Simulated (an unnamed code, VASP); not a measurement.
**One calculation of AlCu3, two programs**

```
Al Cu
1.0
     0.00000    2.88801    2.88801
     2.88801    0.00000    2.88801
     2.88801    2.88801    0.00000
Al Cu
1 3
Direct
  0.00000 0.00000 0.00000
  0.50000 0.50000 0.50000
  0.25000 0.25000 0.25000
  0.75000 0.75000 0.75000
```

Alike in both runs: task relaxation of cell and atoms; functional LDA; k mesh 12 × 12 × 12; occupations gaussian, width 0.1 eV; no spin polarisation.

|  | VASP | unnamed code |
| --- | --- | --- |
| version | VASP 6.6.1 | unnamed code |
| potentials or method | VASP PAW LDA potentials, release 64 (Al, Cu), cutoff 600 eV | scalar-relativistic, plane waves, PAW |
| valence electrons in the cell | 36 | 60 |

```tsv
	VASP	unnamed code	unnamed code less VASP
gap on the k mesh at the Fermi level, each at its own relaxed structure (eV)	none	none	-
relaxed volume (Å³/atom)	11.62	11.57	-0.048
relaxed cell length with the largest relative difference (Å)	4.035	4.030	-0.0056
```

LDA's correlation is that of Perdew and Zunger in VASP and of Perdew and Wang (1992) in the unnamed code. A gap of «none» marks a metal or a gap that the smearing closes. VASP's potentials hold 36 valence electrons a cell and the unnamed code's 60, so a difference there can come from the potentials and not from the codes.

How long it took:

|  | VASP | unnamed code |
| --- | --- | --- |
| wall time | not given | 14 s |
| run on | 1 core | 4 threads |
| processor | Intel Xeon Platinum 8259CL (Skylake/Cascade Lake) | Arm Neoverse V2 |
| launch command | `mpirun -np 1 vasp_std > vasp.out` | `dft run input.yaml --threads 4 --pin off --max-ram 8192MiB --backend cpu --events-out ev --progress --plain --runs-dir out` |

Each time is that of a single run on a host shared with other jobs, which can slow it. The unnamed code's time covers its whole relaxation, of 5 steps. The unnamed code was a development build. These times show the scale of the cost.
